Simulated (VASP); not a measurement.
Crystal: ErO.

```
Er O
1.0
     0.00000    2.71382    2.71382
     2.71382    0.00000    2.71382
     2.71382    2.71382    0.00000
Er O
1 1
Direct
  0.75000 0.75000 0.75000
  0.00000 0.00000 0.00000
```

The cell was built from a structure type or drawn by symmetry, and may not be a known phase.

```yaml
Program: VASP 6.6.1
Task: relaxation of cell and atoms
Functional: PBE
Potentials_or_basis: VASP PAW PBE potentials, release 64 (Er_3, O), 4f in core
Cutoff: 600 eV
k_mesh: 6 × 6 × 6
Occupations: gaussian, width 0.1 eV
Spin: no spin polarisation
```

At the start: pressure -10.5 GPa; volume 19.99 Å³/atom.

Where does the relaxation end?

Over 3 steps the energy falls by 82.0 meV/atom and the volume is 17.76 Å³/atom (-11.1 %); space group F-43m (No. 216, to 0.1 Å) before and after.

The path:
| step | energy change (eV) | largest force (eV/Å) | pressure (GPa) | volume (Å³) |
| --- | --- | --- | --- | --- |
| 1 | 0.0000 | 0.0000 | -10.54 | 39.97 |
| 2 | -0.0830 | 0.0000 | 10.43 | 32.84 |
| 3 | -0.1640 | 0.0000 | -0.09 | 35.52 |

Final structure:
```yaml
crystal:
  lattice:
    - [0.00000, 2.60905, 2.60905]
    - [2.60905, 0.00000, 2.60905]
    - [2.60905, 2.60905, 0.00000]
  atoms:
    - { symbol: Er, position: [0.75000, 0.75000, 0.75000] }
    - { symbol: O, position: [0.00000, 0.00000, 0.00000] }
```

Caveat: an odd number of electrons without spin polarisation forces a metal; a magnetic or distorted state may lie lower; the run has no spin polarisation.

Cost: the PBE cell relaxation behind this (2 atoms in its input) took 16 s (wall time) on one MPI rank of Intel Xeon 6975P-C (Granite Rapids). Launch command: `mpirun -np 1 vasp_std > vasp.out`. The host was shared with other jobs.
